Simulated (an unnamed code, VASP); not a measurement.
AlNi2: VASP beside the unnamed code

```
Al Ni
1.0
     3.97490    0.00000    0.00000
    -1.98745    3.44236    0.00000
     0.00000    0.00000    4.90604
Al Ni
2 4
Direct
  0.33333 0.66667 0.19258
  0.66667 0.33333 0.80742
  0.26797 0.53594 0.68754
  0.66667 0.33333 0.31246
  0.00000 0.00000 0.50000
  0.00000 0.00000 0.00000
```

Alike in both runs: task single point; functional PBEsol; k mesh 12 × 12 × 10; occupations gaussian, width 0.15 eV; no spin polarisation.

```csv
,VASP,unnamed code
version,VASP 6.6.1,unnamed code
potentials or method,"VASP PAW PBE potentials, release 64 (Al, Ni), cutoff 600 eV","scalar-relativistic, plane waves, PAW"
valence electrons in the cell,46,78
```

|  | VASP | unnamed code | unnamed code less VASP |
| --- | --- | --- | --- |
| gap on the k mesh at the Fermi level (eV) | none | none | - |
| pressure (GPa) | 8.0 | 8.0 | +0.02 |
| traceless stress, the component that is largest in VASP (GPa) | 3.99 | 4.15 | +0.164 |
| rms of the force components (eV/Å) | 1.474 | 1.488 | +0.0142 |

VASP's potentials were made for PBE, not for PBEsol. Atom by atom the forces differ by 0.016 eV/Å (rms over components). A gap of «none» marks a metal or a gap that the smearing closes. VASP's potentials hold 46 valence electrons a cell and the unnamed code's 78, so a difference there can come from the potentials and not from the codes.

Run times:

- unnamed code: 140 s of wall time on 2 threads of an Intel Xeon at 2.5 GHz (Skylake/Cascade Lake), started by `dft run input.yaml --threads 2 --pin off --max-ram 5120MiB --backend cpu --events-out ev --progress --plain --runs-dir out`.

Each run was timed once on a host shared with other jobs, which can slow it. A time includes anything else that the run computed. The unnamed code was a development build. These times show the scale of the cost.
